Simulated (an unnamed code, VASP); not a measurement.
## One calculation of TiAl3, two programs

INCAR

```
SYSTEM = TiAl3
PREC = Accurate ; ENCUT = 520
EDIFF = 1E-6 ; ISMEAR = 0
SIGMA = 0.1 ; LREAL = .FALSE.
LASPH = .TRUE. ; NELM = 60
ALGO = Normal ; ISIF = 2
LWAVE = .FALSE. ; LCHARG = .TRUE.
LDIPOL = .TRUE. ; IDIPOL = 3
DIPOL = 0.5 0.5 0.273 ; LELF = .TRUE.
LVHAR = .TRUE. ; LVACPOTAV = .TRUE.
NBANDS = 31
```

The input KPOINTS:

```
regular mesh
0
G
  6 6 1
  0 0 0
```

Contents of POSCAR:

```
TiAl3
1.0
    5.0133158832      0.0000000000      0.0000000000
    2.1650041019      4.5217356605      0.0000000000
    0.0000000000      0.0000000000     22.0677223531
Al Ti
6 2
Direct
    0.5000000000      0.0000000000      0.1812602105
    0.0000000000      0.5000000000      0.1812602105
    0.0000000000      0.0000000000      0.2418017965
    0.0000000000      0.5000000000      0.3061179612
    0.5000000000      0.0000000000      0.3061179612
    0.5000000000      0.5000000000      0.3655892631
    0.5000000000      0.5000000000      0.2418017965
    0.0000000000      0.0000000000      0.3624433202
```

Input for the unnamed code:

```yaml
crystal:
  lattice:
    - [5.0133158832, 0.0, 0.0]
    - [2.1650041019, 4.5217356605, 0.0]
    - [0.0, 0.0, 22.0677223531]
  atoms:
    - { symbol: Al, position: [0.5, 0.0, 0.1812602105] }
    - { symbol: Al, position: [0.0, 0.5, 0.1812602105] }
    - { symbol: Ti, position: [0.5, 0.5, 0.2418017965] }
    - { symbol: Al, position: [0.0, 0.0, 0.2418017965] }
    - { symbol: Al, position: [0.0, 0.5, 0.3061179612] }
    - { symbol: Al, position: [0.5, 0.0, 0.3061179612] }
    - { symbol: Ti, position: [0.0, 0.0, 0.3624433202] }
    - { symbol: Al, position: [0.5, 0.5, 0.3655892631] }
basis:
  ecutwfc: 420
kpoints:
  mp_grid: { grid: [6, 6, 1] }
hamiltonian:
  xc: lda
  pseudopotentials: { kind: paw, paw: { folder: soft_1 } }
scf:
  occupations: { method: gaussian, width: 0.1 }
output:
  forces: true
  eigenvalues: true
  write_density: true
  write_potential: true
  elf: true
  volumetric_format: npy
efield:
  axis: 3
  dipole_correction: true
  ramp_width: 0.04
```

Alike in both runs: task single point; functional LDA; k mesh 6 × 6 × 1; occupations gaussian, width 0.1 eV; no spin polarisation.

|  | VASP | unnamed code |
| --- | --- | --- |
| version | VASP 6.6.1 | unnamed code |
| potentials or method | VASP PAW LDA potentials, release 64 (Al, Ti_sv), cutoff 520 eV | scalar-relativistic, plane waves, PAW |
| valence electrons in the cell | 42 | 42 |

The unnamed code gave:

* gap on the k mesh at the Fermi level (eV): none
* rms of the force components (eV/Å): 0.243
* work function, face that differs most (eV): 4.36

Task: What did VASP give for the same quantities?

Result: gap on the k mesh at the Fermi level (eV): none; rms of the force components (eV/Å): 0.242; work function, face that differs most (eV): 4.37.

LDA's correlation is that of Perdew and Zunger in VASP and of Perdew and Wang (1992) in the unnamed code. A gap of «none» marks a metal or a gap that the smearing closes. The unnamed code's warnings: xc potential rough in thin density.

Time and hardware:

|  | unnamed code | VASP |
| --- | --- | --- |
| wall time | 29 s | not given |
| run on | 1 thread | 1 core |
| processor | Arm Neoverse V1 | Intel Xeon 6975P-C (Granite Rapids) |
| launch command | `dft run input.yaml --threads 1 --pin off --max-ram 3072MiB --backend cpu --events-out ev --progress --plain --runs-dir out` | `mpirun -np 1 vasp_std > vasp.out` |

Each run was timed once on a shared host, so it is rough. A run may also have computed things that aren't shown. The unnamed code was a development build. These times show the scale of the cost.
